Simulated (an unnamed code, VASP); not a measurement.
# Two plane-wave programs on BeSe

Contents of INCAR:

```
PREC = Accurate
ENCUT = 520
EDIFF = 1E-8
ISMEAR = -1
SIGMA = 0.03
LREAL = False
LASPH = True
NELM = 120
ALGO = Normal
ISIF = 2
LWAVE = False
LCHARG = False
GGA = PE
LEFG = True
NBANDS = 11
GGA_COMPAT = False
```

File KPOINTS:

```
Automatic mesh
0
Gamma
  10 10 10
```

File POSCAR:

```
BeSe
1.0
    0.0000000000      2.5096500000      2.5350000000
    2.5096500000      0.0000000000      2.5350000000
    2.5096500000      2.5096500000      0.0000000000
Be Se
1 1
Direct
    0.0000000000      0.0000000000      0.0000000000
    0.7500000000      0.7500000000      0.7500000000
```

Input for the unnamed code:

```yaml
crystal:
  lattice:
    - [0.0, 2.50965, 2.535]
    - [2.50965, 0.0, 2.535]
    - [2.50965, 2.50965, 0.0]
  atoms:
    - { symbol: Be, position: [0.0, 0.0, 0.0] }
    - { symbol: Se, position: [0.75, 0.75, 0.75] }
kpoints:
  mp_grid: { grid: [10, 10, 10] }
scf:
  occupations: { method: fermi_dirac, width: 0.03 }
hamiltonian:
  xc: pbe
  pseudopotentials: { kind: paw }
output:
  forces: true
  stress: true
  eigenvalues: true
  efg: { contact_densities: true }
```

Change from the starting cell: x and y stretched by -1 %, z held.

Alike in both runs: task electric field gradients; functional PBE; k mesh 10 × 10 × 10; occupations fermi-dirac, width 0.03 eV; no spin polarisation.

|  | VASP | unnamed code |
| --- | --- | --- |
| version | VASP 6.6.1 | unnamed code |
| potentials or method | VASP PAW PBE potentials, release 64 (Be, Se) | PAW with the unnamed code's default frozen-core files, scalar-relativistic |
| plane-wave cutoff (eV) | 520 | 420 |
| valence electrons in the cell | 8 | 18 |

The unnamed code gave:

```
gap on the k mesh at the Fermi level (eV)                     : 2.44
pressure (GPa)                                                : 7.3
traceless stress, the component that is largest in VASP (GPa) : -0.56
size of Vzz on the site where it differs most (V/Å²)          : 0.1
```

Q: Which values does VASP return?

A: gap on the k mesh at the Fermi level (eV): 2.43; pressure (GPa): 7.6; traceless stress, the component that is largest in VASP (GPa): -0.56; size of Vzz on the site where it differs most (V/Å²): 0.1.

VASP's potentials hold 8 valence electrons a cell and the unnamed code's 18, so a difference there can come from the potentials and not from the codes.
